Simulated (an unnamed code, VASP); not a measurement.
## Two plane-wave programs on Re

```
Re
1.0
     0.00000    1.93550    1.97500
     1.97500    0.00000    1.97500
     1.97500    1.93550    0.00000
Re
1
Direct
  0.00000 0.00000 0.00000
```

Change from the starting cell: strain -0.0200 x Voigt [0, 1, 0, 0, 0, 0], atoms carried along.

Alike in both runs: task single point; functional r2SCAN; k mesh 20 × 20 × 20; occupations gaussian, width 0.15 eV; no spin polarisation.

|  | VASP | unnamed code |
| --- | --- | --- |
| version | VASP 6.6.1 | unnamed code |
| potentials or method | VASP PAW PBE potentials, release 64 (Re) | scalar-relativistic, plane waves, PAW |
| plane-wave cutoff (eV) | 520 | 500 |
| valence electrons in the cell | 7 | 15 |

The unnamed code gave:

```
gap on the k mesh at the Fermi level (eV)                     : none
pressure (GPa)                                                : -8.6
traceless stress, the component that is largest in VASP (GPa) : 3.68
```

Question: Estimate VASP's values.

Answer: gap on the k mesh at the Fermi level (eV): none; pressure (GPa): -8.8; traceless stress, the component that is largest in VASP (GPa): 3.66.

VASP's potentials were made for PBE, not for r2SCAN. A gap of «none» marks a metal or a gap that the smearing closes. VASP's potentials hold 7 valence electrons a cell and the unnamed code's 15, so a difference there can come from the potentials and not from the codes.

Spin-orbit coupling is off throughout.

Cost of the runs:

- unnamed code: 8.6 s of wall time on 1 thread of a virtual AMD Turin (Zen 5), started by `dft run input.yaml --threads 1 --pin off --max-ram 2560MiB --backend cpu --events-out ev --progress --plain --runs-dir out`.

Each time is that of a single run on a host shared with other jobs, which can slow it. A run may also have computed things that aren't shown. The unnamed code was a development build. These times show the scale of the cost.
